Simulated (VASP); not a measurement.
Write the native input for VASP 6.6.1 that does the following.

```yaml
Task: single point
Functional: PBE
Potentials_or_basis: VASP PAW PBE potentials, release 64 (In_d, Ga_d, Se)
Cutoff: 500 eV
k_mesh: 3 × 3 × 2
Occupations: gaussian, width 0.15 eV
Spin: no spin polarisation
Dipole_correction: no
Further_INCAR_settings: ALGO = Normal; EDIFF = 1e-06; NBANDS = 41
```

The structure of InGaSe lies in POSCAR:

```
InGaSe
1.0
    3.9866354936      0.0000000024      0.0000000000
   -1.9933177489      3.4525276118      0.0000000000
    0.0000000000      0.0000000000     10.6927348526
In Ga Se
2 2 2
Direct
    0.0000000000      0.0000000000      0.7579031250
    0.0000000000      0.0000000000      0.2579031250
    0.6666666667      0.3333333333      0.5782540105
    0.3333333333      0.6666666667      0.0782540105
    0.6666666667      0.3333333333      0.9388429045
    0.3333333333      0.6666666667      0.4388429045
```

The cell was generated, and may not be a known phase.

These files were run (other wordings do the same):

INCAR

```
ALGO     = Normal         # electronic algorithm
EDIFF    = 1E-6           # SCF threshold, eV
ENCUT    = 500            # plane-wave cutoff, eV
GGA      = PE             # functional
GGA_COMPAT= F            
ISIF     = 2              # what is computed and relaxed
ISMEAR   = 0              # smearing method
LASPH    = T              # aspherical terms in the spheres
LCHARG   = F              # write CHGCAR
LREAL    = F              # projectors in reciprocal space
LWAVE    = F              # write WAVECAR
NBANDS   = 41             # bands
NELM     = 120            # most SCF steps
PREC     = Accurate       # precision mode
SIGMA    = 0.15           # smearing width, eV
```

KPOINTS

```
k-points
0
Gamma
  3 3 2
```

Potentials or basis: VASP PAW PBE potentials, release 64 (In_d, Ga_d, Se).

Launch:

```bash
$ cat potpaw_PBE.64/In_d/POTCAR potpaw_PBE.64/Ga_d/POTCAR potpaw_PBE.64/Se/POTCAR > POTCAR
$ mpirun -np 1 vasp_std > vasp.out
```

It gave:

| Property | Result |
| --- | --- |
| Pressure | 0.1 GPa |
| Band gap on the k mesh | zero (bands 32 and 33 overlap by 1.37 eV) |

Caveat: the k points lie up to 0.61 Å⁻¹ apart, too coarse for converged energies and pressures of a metal; spin-orbit coupling is left out, which moves the levels of the heavy elements.

Run time: 43 s on 1 thread of Intel Xeon 8481C (shared host), peak memory 0.26 GiB.
